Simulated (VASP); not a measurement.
Wanted: the native input for a VASP 6.6.1 run.

- Task: single point
- Functional: PBE
- Dispersion: D3(BJ)
- Potentials or basis: VASP PAW PBE potentials, release 64 (Si, N, O, H)
- Cutoff: 520 eV
- k mesh: 3 × 2 × 1
- Occupations: gaussian, width 0.05 eV
- Spin: no spin polarisation
- Dipole correction: yes
- Further INCAR settings: LREAL = Auto; ALGO = Normal; EDIFF = 1e-07; NBANDS = 106

The structure of Si3H2N4O lies in POSCAR:

```
Si3H2N4O
1.0
    5.8227421241      0.0000000000      0.0000000000
    0.0000000000      7.6186784802      0.0000000000
    0.0000000000      0.0000000000     25.9931040033
Si N O H
12 16 4 8
Direct
    0.1255430096      0.4709471891      0.3968851301
    0.6255430096      0.4709471891      0.3968851301
    0.3755430096      0.7901434081      0.4410678153
    0.8755430096      0.7901434081      0.4410678153
    0.3755430096      0.1808037809      0.4558170771
    0.8755430096      0.1808037809      0.4558170771
    0.1219013443      0.8184965077      0.5444440681
    0.6219013443      0.8184965077      0.5444440681
    0.1247960616      0.2122553344      0.5590633913
    0.6247960616      0.2122553344      0.5590633913
    0.3731887587      0.5318587274      0.6035325932
    0.8731887587      0.5318587274      0.6035325932
    0.3755461035      0.0000000000      0.4153879731
    0.8755461035      0.0000000000      0.4153879731
    0.3755416225      0.3649136308      0.4162487779
    0.8755416225      0.3649136308      0.4162487779
    0.1255416225      0.6799134204      0.4238345719
    0.6255416225      0.6799134204      0.4238345719
    0.1255416225      0.1850002104      0.4924139683
    0.6255416225      0.1850002104      0.4924139683
    0.3713880871      0.8101598450      0.5077262657
    0.8713880871      0.8101598450      0.5077262657
    0.3747426698      0.3224612881      0.5772480082
    0.8747426698      0.3224612881      0.5772480082
    0.1227621783      0.6375004601      0.5855949280
    0.6227621783      0.6375004601      0.5855949280
    0.1253098328      0.0021404225      0.5827754018
    0.6253098328      0.0021404225      0.5827754018
    0.1117706668      0.4828839100      0.3331048791
    0.6117706668      0.4828839100      0.3331048791
    0.3859680598      0.5183118907      0.6674876208
    0.8859680598      0.5183118907      0.6674876208
    0.2620730205      0.4943994093      0.3167005247
    0.7620730205      0.4943994093      0.3167005247
    0.4797754716      0.0151000881      0.3842544761
    0.9797754716      0.0151000881      0.3842544761
    0.0954680259      0.9834381849      0.6208512713
    0.5954680259      0.9834381849      0.6208512713
    0.2351003980      0.5068785161      0.6836292484
    0.7351003980      0.5068785161      0.6836292484
```

These files were run (other wordings do the same):

INCAR

```
  PREC = Accurate
  ENCUT = 520
  EDIFF = 1E-7
  ISMEAR = 0
  SIGMA = 0.05
  LREAL = Auto
  LASPH = True
  NELM = 60
  ALGO = Normal
  ISIF = 2
  LWAVE = False
  LCHARG = True
  LDIPOL = True
  IDIPOL = 3
  DIPOL = 0.5 0.5 0.500
  GGA = PE
  IVDW = 12
  LELF = True
  LVHAR = True
  LVACPOTAV = True
  NBANDS = 106
```

KPOINTS

```
Automatic mesh
0
Gamma
  3 2 1
```

Potentials or basis: VASP PAW PBE potentials, release 64 (Si, N, O, H).

Launch:

```sh
$ cat potpaw_PBE.64/Si/POTCAR potpaw_PBE.64/N/POTCAR potpaw_PBE.64/O/POTCAR potpaw_PBE.64/H/POTCAR > POTCAR
$ mpirun -np 1 vasp_std > vasp.out
```

It gave:

The largest force is 0.599 eV/Å. The band gap on the k mesh is 3.67 eV. The dispersion energy per atom is -0.144 eV and the ionisation potential of the upper face is 4.96 eV.

Wall time 52 min on 1 thread of AMD EPYC 7R43 64-Core Processor (Zen 3), on a shared host, peak memory 1.3 GiB.
